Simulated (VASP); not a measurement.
Input of a VASP 6.6.1 run:

INCAR

```
SYSTEM = MgO
ALGO = Normal
EDIFF = 1E-6
ENCUT = 600
GGA = PS
GGA_COMPAT = .False.
ISIF = 2
ISMEAR = 0
LASPH = .True.
LCHARG = .True.
LELF = .True.
LREAL = .False.
LVHAR = .True.
LWAVE = .False.
NBANDS = 11
NELM = 120
PREC = Accurate
SIGMA = 0.02
```

Contents of KPOINTS:

```
k-points
0
Gamma
  10 10 10
  0 0 0
```

Contents of POSCAR:

```
MgO
1.0
    0.0000000000      2.0288264587      2.0288264587
    2.0288264587      0.0000000000      2.0288264587
    2.0288264587      2.0288264587      0.0000000000
Mg O
1 1
Direct
    0.0000000000      0.0000000000      0.0000000000
    0.5000000000      0.5000000000      0.5000000000
```

Potentials or basis: VASP PAW PBE potentials, release 64 (Mg, O).

The run is started by

```console
$ cat potpaw_PBE.64/Mg/POTCAR potpaw_PBE.64/O/POTCAR > POTCAR
$ mpirun -np 1 vasp_std > vasp.out
```

Question: Estimate the band gap on the k mesh.

Answer: 5.80 eV.

Question: What does it give for the pressure?

Answer: 22.1 GPa.

Caveat: the cell stands under pressure; the PAW data sets were made with another functional, which shifts forces and pressure a little. Expect the measured gap to be larger: semilocal functionals such as PBEsol lack the derivative discontinuity.

Cost: the PBEsol single point behind this (2 atoms in its input) took 9.7 s (wall time) on one MPI rank of Intel Xeon 8481C. The host was shared, so the time is rough.
